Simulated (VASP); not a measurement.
# Li (R-3m) in VASP: further runs, part 3 of 3

VASP 6.6.1. Earlier steps stand in the parts before.

### 4 Electric field gradients, PBE (21.28 Å³/atom)

This run uses another cell than the first one, of 21.28 Å³/atom.

Contents of INCAR:

```
SYSTEM = Li
  ALGO = Normal
  EDIFF = 1E-8
  ENCUT = 520
  GGA = PE
  ISIF = 2
  ISMEAR = -1
  LASPH = .TRUE.
  LCHARG = .FALSE.
  LEFG = .TRUE.
  LREAL = .FALSE.
  LWAVE = .FALSE.
  NBANDS = 12
  NELM = 80
  PREC = Accurate
  SIGMA = 0.05
```

Contents of KPOINTS:

```
k-points
0
G
  12 12 12
  0 0 0
```

Contents of POSCAR:

```
Li
1.0
    1.5556501629      0.8981550403      7.6135104842
   -1.5556501629      0.8981550403      7.6135104842
    0.0000000000     -1.7963100807      7.6135104842
Li
3
Direct
    0.0000000000      0.0000000000      0.0000000000
    0.2220000000      0.2220000000      0.2220000000
    0.7780000000      0.7780000000      0.7780000000
```

Potentials or basis: VASP PAW PBE potentials, release 64 (Li_sv).

Launch:

```sh
$ cat potpaw_PBE.64/Li_sv/POTCAR > POTCAR
$ mpirun -np 1 vasp_std > vasp.out
```

OUTCAR:

```text
SYSTEM = Li
   EDIFF = 1E-8
   ENCUT = 520
   GGA = PE
   ISIF = 2
   ISMEAR = -1
   LASPH = .TRUE.
   LREAL = .FALSE.
   NELM = 80
   PREC = Accurate

 ion  position               nearest neighbor table
   1  0.000  0.000  0.000-
   2  0.222  0.222  0.222-
   3  0.778  0.778  0.778-

  LATTYP: Found a trigonal (rhomboedric) cell.
 ALAT       =     7.8225489323
 COS(alpha) =     0.9209034946

  Lattice vectors:

 A1 = (   1.5556501629,   0.8981550403,   7.6135104842)
 A2 = (  -1.5556501629,   0.8981550403,   7.6135104842)
 A3 = (   0.0000000000,  -1.7963100807,   7.6135104842)

Analysis of symmetry for initial positions (statically):
=====================================================================
 Subroutine PRICEL returns:
 Original cell was already a primitive cell.

 Routine SETGRP: Setting up the symmetry group for a
 trigonal (rhombohedral) supercell.

 Subroutine GETGRP returns: Found 12 space group operations
 (whereof 12 operations were pure point group operations)
 out of a pool of 12 trial point group operations.

The static configuration has the point symmetry D_3d.

Analysis of symmetry for dynamics (positions and initial velocities):
=====================================================================
 Subroutine PRICEL returns:
[... 513 lines left out ...]
      1     -46.1080      2.00000
      2     -46.0989      2.00000
      3     -46.0972      2.00000
      4       0.8594      0.00086
      5       1.6220      0.00000
      6       1.9171      0.00000
      7       4.0238      0.00000
      8       4.2559      0.00000
      9       4.8600      0.00000
     10       6.6798      0.00000
     11       7.2051      0.00000
     12       8.8278      0.00000

 [... further k-points ...]

------------------------ aborting loop because EDIFF is reached ----------------------------------------

  FORCE on cell =-STRESS in cart. coord.  units (eV):
  Direction    XX          YY          ZZ          XY          YZ          ZX
  --------------------------------------------------------------------------------------
  -------------------------------------------------------------------------------------
  Total       -0.2441855     -0.2441855     -0.3584953      0.0000000      0.0000000      0.0000000
  in kB       -6.1295851     -6.1295851     -8.9990081      0.0000000      0.0000000      0.0000000
  external PRESSURE =      -7.0860594 kB  Pullay stress =       0.0000000 kB

 VOLUME and BASIS-vectors are now :
 -----------------------------------------------------------------------------
  energy-cutoff  :      520.00
  volume of cell :       63.83
      direct lattice vectors                 reciprocal lattice vectors
     1.555650163  0.898155040  7.613510484     0.321409024  0.185565586  0.043781818
    -1.555650163  0.898155040  7.613510484    -0.321409024  0.185565586  0.043781818
     0.000000000 -1.796310081  7.613510484     0.000000000 -0.371131173  0.043781818

 POSITION                                       TOTAL-FORCE (eV/Angst)
 -----------------------------------------------------------------------------------
      0.00000      0.00000      0.00000        -0.000000     -0.000000      0.000000
      0.00000     -0.00000      5.07060         0.000000     -0.000000      0.008945
      0.00000     -0.00000     17.76993         0.000000      0.000000     -0.008945
 -----------------------------------------------------------------------------------
    total drift:                               -0.000000     -0.000000      0.000000

  FREE ENERGIE OF THE ION-ELECTRON SYSTEM (eV)
  ---------------------------------------------------
  free  energy   TOTEN  =        -5.7221646383 eV

  energy  without entropy=       -5.7108512484  energy(sigma->0) =       -5.71650794

 Electric field gradients (V/A^2)
---------------------------------------------------------------------
 ion       V_xx      V_yy      V_zz      V_xy      V_xz      V_yz
---------------------------------------------------------------------
   1      -0.035    -0.035     0.070    -0.000    -0.000     0.000
   2      -0.041    -0.041     0.082     0.000    -0.000     0.000
   3      -0.041    -0.041     0.082     0.000    -0.000     0.000
---------------------------------------------------------------------

 Electric field gradients after diagonalization (V/A^2)
 (convention: |V_zz| > |V_xx| > |V_yy|)
----------------------------------------------------------------------
 ion       V_xx      V_yy      V_zz     asymmetry (V_yy - V_xx)/ V_zz
----------------------------------------------------------------------
   1      -0.035    -0.035     0.070       0.000
   2      -0.041    -0.041     0.082       0.000
   3      -0.041    -0.041     0.082       0.000
----------------------------------------------------------------------

           NMR quadrupolar parameters

 Cq : quadrupolar parameter    Cq=e*Q*V_zz/h
 eta: asymmetry parameters     (V_yy - V_xx)/ V_zz
 Q  : nuclear electric quadrupole moment in mb (millibarn)
----------------------------------------------------------------------
 ion       Cq(MHz)       eta       Q (mb)
----------------------------------------------------------------------
   1       0.000       0.000       1.000
   2       0.000       0.000       1.000
   3       0.000       0.000       1.000
----------------------------------------------------------------------
```

OSZICAR:

```text
N       E                     dE             d eps       ncg     rms          rms(c)
DAV:   1     0.264895004576E+02    0.26490E+02   -0.34842E+03  4536   0.652E+02
DAV:   2     0.602087157176E+00   -0.25887E+02   -0.25066E+02  5320   0.151E+02
DAV:   3    -0.562616705261E+01   -0.62283E+01   -0.61794E+01  8696   0.387E+01
DAV:   4    -0.572517547472E+01   -0.99008E-01   -0.98946E-01  6020   0.856E+00
DAV:   5    -0.572750602967E+01   -0.23306E-02   -0.23304E-02  7144   0.103E+00    0.426E-01
DAV:   6    -0.572398811341E+01    0.35179E-02   -0.14676E-03  7932   0.180E-01    0.242E-01
DAV:   7    -0.572217431214E+01    0.18138E-02   -0.16181E-03  8824   0.197E-01    0.379E-02
DAV:   8    -0.572216676464E+01    0.75475E-05   -0.98946E-05  6640   0.789E-02    0.236E-02
DAV:   9    -0.572216527140E+01    0.14932E-05   -0.17152E-05  7316   0.207E-02    0.167E-03
DAV:  10    -0.572216483410E+01    0.43730E-06   -0.98286E-08  6240   0.231E-03    0.401E-04
DAV:  11    -0.572216456816E+01    0.26594E-06   -0.19463E-08  5912   0.117E-03    0.192E-04
DAV:  12    -0.572216461194E+01   -0.43781E-07   -0.16787E-09  4232   0.413E-04    0.491E-05
DAV:  13    -0.572216463815E+01   -0.26205E-07   -0.38024E-10  3912   0.228E-04    0.767E-06
DAV:  14    -0.572216463828E+01   -0.12847E-09   -0.78124E-11  3680   0.988E-05
   1 F= -.57221646E+01 E0= -.57165079E+01  d E =-.113134E-01
```

Wall time 20 min (1 thread of Intel Xeon 8259CL, shared host); peak memory 0.51 GiB.

Results:

| Quantity | Value |
| --- | --- |
| Free energy | -5.7222 eV |
| Largest force | 0.009 eV/Å |
| Band gap on the k mesh | zero (an odd number of electrons rules out a gap without spin polarisation) |
| Largest electric field gradient by atom | Li +0.07, +0.08 (each value once) V/Å² |

Forces in eV/Å, atoms in the order of the input:
```
Li   0.000  0.000  0.000
Li   0.000  0.000  0.009
Li   0.000  0.000 -0.009
```

Caveat: the cutoff is under 1.25 times the usual one of these potentials, so pressure, stress and relaxed cells hold a basis-set (Pulay) error; without QUAD_EFG the Cq values of the log hold for a quadrupole moment of 1 mb, not for the nuclei.

### 5 Electric field gradients, PBE (equal xx and yy strain of +1 %)

Contents of INCAR:

```
SYSTEM = Li
PREC = Accurate
ENCUT = 650
EDIFF = 1E-8
ISMEAR = -1
SIGMA = 0.05
LREAL = .False.
LASPH = .True.
NELM = 120
ALGO = Normal
ISIF = 2
LWAVE = .False.
LCHARG = .False.
GGA = PE
LEFG = .True.
NBANDS = 12
GGA_COMPAT = .False.
```

Contents of KPOINTS:

```
regular mesh
0
Gamma
  12 12 12
  0 0 0
```

Contents of POSCAR:

```
Li
1.0
    1.5660039554      0.9041328052      7.5883000000
   -1.5660039554      0.9041328052      7.5883000000
    0.0000000000     -1.8082656104      7.5883000000
Li
3
Direct
    0.0000000000      0.0000000000      0.0000000000
    0.2220000000      0.2220000000      0.2220000000
    0.7780000000      0.7780000000      0.7780000000
```

Potentials or basis: VASP PAW PBE potentials, release 64 (Li_sv).

Launch:

```sh
$ cat potpaw_PBE.64/Li_sv/POTCAR > POTCAR
$ mpirun -np 1 vasp_std > vasp.out
```

OUTCAR:

```text
SYSTEM = Li
   PREC = Accurate
   ENCUT = 650
   EDIFF = 1E-8
   ISMEAR = -1
   LREAL = .False.
   LASPH = .True.
   NELM = 120
   ISIF = 2
   GGA = PE

 ion  position               nearest neighbor table
   1  0.000  0.000  0.000-
   2  0.222  0.222  0.222-
   3  0.778  0.778  0.778-

  LATTYP: Found a trigonal (rhomboedric) cell.
 ALAT       =     7.8007769746
 COS(alpha) =     0.9193990832

  Lattice vectors:

 A1 = (   1.5660039554,   0.9041328052,   7.5883000000)
 A2 = (  -1.5660039554,   0.9041328052,   7.5883000000)
 A3 = (   0.0000000000,  -1.8082656104,   7.5883000000)

Analysis of symmetry for initial positions (statically):
=====================================================================
 Subroutine PRICEL returns:
 Original cell was already a primitive cell.

 Routine SETGRP: Setting up the symmetry group for a
 trigonal (rhombohedral) supercell.

 Subroutine GETGRP returns: Found 12 space group operations
[... 554 lines left out ...]

 POSITION                                       TOTAL-FORCE (eV/Angst)
 -----------------------------------------------------------------------------------
      0.00000      0.00000      0.00000         0.000000     -0.000000      0.000000
      0.00000      0.00000      5.05381         0.000000      0.000000      0.008507
      0.00000      0.00000     17.71109         0.000000     -0.000000     -0.008507
 -----------------------------------------------------------------------------------
    total drift:                                0.000000     -0.000000      0.000000

  FREE ENERGIE OF THE ION-ELECTRON SYSTEM (eV)
  ---------------------------------------------------
  free  energy   TOTEN  =        -5.7189493491 eV

  energy  without entropy=       -5.7081098551  energy(sigma->0) =       -5.71352960

 Electric field gradients (V/A^2)
---------------------------------------------------------------------
 ion       V_xx      V_yy      V_zz      V_xy      V_xz      V_yz
---------------------------------------------------------------------
   1      -0.049    -0.049     0.099     0.000    -0.000    -0.000
   2      -0.057    -0.057     0.115    -0.000    -0.000     0.000
   3      -0.057    -0.057     0.115     0.000    -0.000     0.000
---------------------------------------------------------------------

 Electric field gradients after diagonalization (V/A^2)
 (convention: |V_zz| > |V_xx| > |V_yy|)
----------------------------------------------------------------------
 ion       V_xx      V_yy      V_zz     asymmetry (V_yy - V_xx)/ V_zz
----------------------------------------------------------------------
   1      -0.049    -0.049     0.099       0.000
   2      -0.057    -0.057     0.115       0.000
   3      -0.057    -0.057     0.115       0.000
----------------------------------------------------------------------

           NMR quadrupolar parameters

 Cq : quadrupolar parameter    Cq=e*Q*V_zz/h
 eta: asymmetry parameters     (V_yy - V_xx)/ V_zz
 Q  : nuclear electric quadrupole moment in mb (millibarn)
----------------------------------------------------------------------
 ion       Cq(MHz)       eta       Q (mb)
----------------------------------------------------------------------
   1       0.000       0.000       1.000
   2       0.000       0.000       1.000
   3       0.000       0.000       1.000
----------------------------------------------------------------------
```

Run time: 27 min. Hardware: 1 thread of Oxide Virtual Turin-like, shared host; peak memory 0.65 GiB.

Results:

```yaml
Free_energy: -5.7189 eV
Pressure: -0.9 GPa
Largest_force: 0.009 eV/Å
Band_gap_on_the_k_mesh: zero (an odd number of electrons rules out a gap without spin polarisation)
Largest_electric_field_gradient_by_atom: Li +0.10, +0.12 (each value once) V/Å²
```

Forces in eV/Å, atoms in the order of the input:
```
Li   0.000  0.000  0.000
Li   0.000  0.000  0.009
Li   0.000  0.000 -0.009
```

Levels at points of the mesh, in eV from the Fermi level:
```
           k point  band 1  band 2  band 3  band 4  band 5  band 6  band 7  band 8  band 9  band 10
(0.00, 0.00, 0.00)  -46.61  -46.60  -46.59   -3.47   -1.52   -1.52    5.58    5.61   12.20    12.20
(0.50, 0.00, 0.00)  -46.60  -46.59  -46.58   -0.05    0.79    1.03    3.56    3.70    4.32     8.20
(0.50, 0.50, 0.00)  -46.60  -46.59  -46.58    0.24    0.33    1.11    3.04    4.28    5.35     6.57
(0.50, 0.50, 0.50)  -46.61  -46.60  -46.59   -2.98   -2.97    0.09    2.84   10.29   10.34    11.90
```

Caveat: the cell differs from its parent crystal (equal xx and yy strain of +1 %); without QUAD_EFG the Cq values of the log hold for a quadrupole moment of 1 mb, not for the nuclei.

### 6 The runs side by side

```csv
cell,cutoff (eV),gap on the mesh (eV),largest force (eV/Å)
"a = 7.637 Å, angles 22.9°, 3 atoms",520,none,0.01
"a = 7.744 Å, angles 22.9°, 3 atoms",520,none,0.01
"a = 7.823 Å, angles 22.9°, 3 atoms",520,none,0.01
"a = 7.801 Å, angles 23.2°, 3 atoms",650,none,0.01
```

Alike in all rows: task electric field gradients; level PBE; potentials or basis VASP PAW PBE potentials, release 64 (Li_sv); no spin polarisation; k mesh 12 × 12 × 12; smearing fermi-dirac 0.05 eV.

Caveats: the cutoff is under 1.25 times the usual one of these potentials, so pressure, stress and relaxed cells hold a basis-set (Pulay) error (at least some runs).

Total energies depend on the potentials used, so only differences within one code and one set of settings carry meaning.
